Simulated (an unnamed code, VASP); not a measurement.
# GaCo: VASP beside the unnamed code

```
Ga Co
1.0
     2.87800    0.00000    0.00000
     0.00000    2.87800    0.00000
     0.00000    0.00000    2.87800
Ga Co
1 1
Direct
  0.50000 0.50000 0.50000
  0.00000 0.00000 0.00000
```

Alike in both runs: task relaxation of cell and atoms; functional revPBE; k mesh 9 × 9 × 9; occupations methfessel-paxton of order 1, width 0.2 eV; collinear spin; Hubbard terms Co d U = 3.5 eV.

|  | VASP | unnamed code |
| --- | --- | --- |
| version | VASP 6.6.1 | unnamed code |
| potentials or method | VASP PAW PBE potentials, release 64 (Ga_d, Co), cutoff 600 eV | all-electron LAPW, scalar-relativistic |

|  | VASP | unnamed code | unnamed code less VASP |
| --- | --- | --- | --- |
| gap on the k mesh at the Fermi level, each at its own relaxed structure (eV) | none | none | - |
| net moment per atom (μB) | 0.74 | 0.74 | +0.003 |
| size of the moment on the site where the two differ most (μB) | 0.08 | 0.08 | +0.001 |
| relaxed volume (Å³/atom) | 13.73 | 14.00 | +0.270 |
| relaxed cell length with the largest relative difference (Å) | 3.017 | 3.036 | +0.0196 |

VASP's potentials were made for PBE, not for revPBE. Site moments also hang on the region over which each program counts them. The programs project onto different local orbitals, so the same U acts differently, and such runs can settle in different states. A gap of «none» marks a metal or a gap that the smearing closes. The unnamed code ran all-electron here, and VASP with PAW potentials.

Noted on VASP's run: the volume moved by over 15 %. Noted on the unnamed code's run: the magnetic state may not be the lowest; the volume moved by over 15 %; U is the effective U less J, on atomic orbitals that reach past the spheres.

Time and hardware:

- unnamed code: 138 s of wall time on 2 threads of an Arm Neoverse V2, started by `dft run input.yaml --threads 2 --pin off --max-ram 6144MiB --backend cpu --events-out ev --progress --plain --runs-dir out`.

Each run was timed once on a shared host, so it is rough. The unnamed code's time covers its whole relaxation, of 10 steps. The unnamed code was a development build. These times show the scale of the cost.
